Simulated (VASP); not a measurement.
# TaAl2F: single point with PBE

The system is TaAl2F.

```
Ta Al F
1.0
     3.66576    0.00000    0.00000
     0.00000    3.66576    0.00000
     0.00000    0.00000    5.56832
Ta Al F
1 2 1
Cartesian
  0.0000 0.0000 0.0000
  0.0000 0.0000 2.7842
  1.8329 1.8329 0.0000
  1.8329 1.8329 2.7842
```

The cell was generated, and may not be a known phase.

| Property | Result |
| --- | --- |
| Program | VASP 6.6.1 |
| Task | single point |
| Functional | PBE |
| Potentials or basis | VASP PAW PBE potentials, release 64 (Ta_pv, Al, F) |
| Cutoff | 600 eV |
| k mesh | 6 × 6 × 4 |
| Occupations | gaussian, width 0.2 eV |
| Spin | no spin polarisation |
| Dipole correction | no |
| Further INCAR settings | ALGO = Normal; EDIFF = 1e-06; NBANDS = 20 |

```yaml
Pressure: -0.1 GPa
Band_gap_on_the_k_mesh: zero (bands 12 and 13 overlap by 1.90 eV)
```

Stress tensor (GPa, compression positive):
```
-0.16  0.00  0.00
 0.00 -0.16  0.00
 0.00  0.00 -0.08
```

Levels at points of the mesh, in eV from the Fermi level:
```tsv
k point	band 9	band 10	band 11	band 12	band 13	band 14	band 15	band 16
(0.00, 0.00, 0.00)	-3.71	-1.02	0.12	1.40	1.52	1.52	3.21	4.14
(0.50, 0.00, 0.00)	-3.19	-1.65	-0.45	-0.31	0.69	1.89	2.31	3.19
(0.50, 0.50, 0.00)	-3.36	-0.17	-0.17	0.08	0.08	2.36	2.53	3.63
(0.00, 0.00, 0.50)	-3.58	-1.12	-0.98	1.40	1.48	1.48	3.15	4.24
(0.50, 0.00, 0.50)	-2.10	-1.63	-0.94	-0.86	-0.50	1.64	3.21	3.78
(0.50, 0.50, 0.50)	-1.92	-1.22	-0.09	-0.09	-0.01	-0.01	2.56	3.64
```

It took 38 s on 1 thread of Intel Xeon 8481C, with other jobs on the host, peak memory 0.23 GiB.

Caveat: spin-orbit coupling is left out, which moves the levels of the heavy elements.
